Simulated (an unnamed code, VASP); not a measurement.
# PtSeO: VASP beside the unnamed code

INCAR

```
ALGO     = Normal         # electronic algorithm
DIPOL    = 0.5 0.5 0.307
EDIFF    = 1E-6           # SCF threshold, eV
ENCUT    = 520            # plane-wave cutoff, eV
GGA      = PE             # functional
IDIPOL   = 3            
ISIF     = 2              # what is computed and relaxed
ISMEAR   = -1             # smearing method
LASPH    = True           # aspherical terms in the spheres
LCHARG   = False          # write CHGCAR
LDIPOL   = True         
LREAL    = False          # projectors in reciprocal space
LWAVE    = False          # write WAVECAR
NBANDS   = 18             # bands
NELM     = 60             # most SCF steps
PREC     = Accurate       # precision mode
SIGMA    = 0.02           # smearing width, eV
```

Contents of KPOINTS:

```
k-points
0
Gamma
  12 12 1
```

The input POSCAR:

```
PtSeO
1.0
    3.4379092311     -0.0515686385      0.0000000000
   -1.7636143665      3.0031010492      0.0000000000
    0.0000000000      0.0000000000     29.2963762120
Pt O Se
1 1 1
Direct
   -0.0020011164      0.0000654306      0.3114576785
    0.3296737418      0.6664372595      0.3434831401
    0.6723273746      0.3334973099      0.2666748722
```

Input for the unnamed code:

```yaml
crystal:
  lattice:
    - [3.4379092311, -0.0515686385, 0.0]
    - [-1.7636143665, 3.0031010492, 0.0]
    - [0.0, 0.0, 29.296376212]
  atoms:
    - { symbol: Pt, position: [-0.0020011164, 6.54306e-05, 0.3114576785] }
    - { symbol: O, position: [0.3296737418, 0.6664372595, 0.3434831401] }
    - { symbol: Se, position: [0.6723273746, 0.3334973099, 0.2666748722] }
  periodic: [true, true, false]
kpoints:
  mp_grid: { grid: [12, 12, 1] }
  band_path:
    path:
      - [0.0, 0.0, 0.0]
      - [0.5, 0.0, 0.0]
      - [0.3333333333, 0.3333333333, 0.0]
      - [0.140625, 0.119792, 0.0]
      - [0.333333, 0.335938, 0.0]
    npoints: 1
hamiltonian:
  xc: pbe
scf:
  occupations: { method: fermi_dirac, width: 0.02 }
  n_extra_bands: 4
output:
  forces: true
  stress: true
  eigenvalues: true
  write_density: true
  write_potential: true
  elf: true
  volumetric_format: npy
```

Change from the starting cell: shear_xy strain -3.0%.

Alike in both runs: task single point; functional PBE; k mesh 12 × 12 × 1; occupations fermi-dirac, width 0.02 eV; no spin polarisation.

```csv
,VASP,unnamed code
version,VASP 6.6.1,unnamed code
potentials or method,"VASP PAW PBE potentials, release 64 (Pt, O, Se)","plane waves, PAW"
plane-wave cutoff (eV),520,420
valence electrons in the cell,22,40
```

|  | VASP | unnamed code | unnamed code less VASP |
| --- | --- | --- | --- |
| gap on the k mesh at the Fermi level (eV) | 0.77 | 0.78 | +0.012 |
| rms of the force components (eV/Å) | 0.147 | 0.142 | -0.0053 |

Atom by atom the forces differ by 0.008 eV/Å (rms over components). VASP's potentials hold 22 valence electrons a cell and the unnamed code's 40, so a difference there can come from the potentials and not from the codes. The unnamed code's warnings: xc potential rough in thin density.

Neither program's run includes spin-orbit coupling.

How long it took:

- unnamed code: 14 s of wall time on 4 threads of an AMD EPYC 7R43 (Zen 3), started by `dft run input.yaml --threads 4 --pin off --max-ram 5529MiB --backend cpu --events-out ev --progress --plain --runs-dir out`.

Each run was timed once on a shared host, so it is rough. A time includes anything else that the run computed. The unnamed code was a development build.
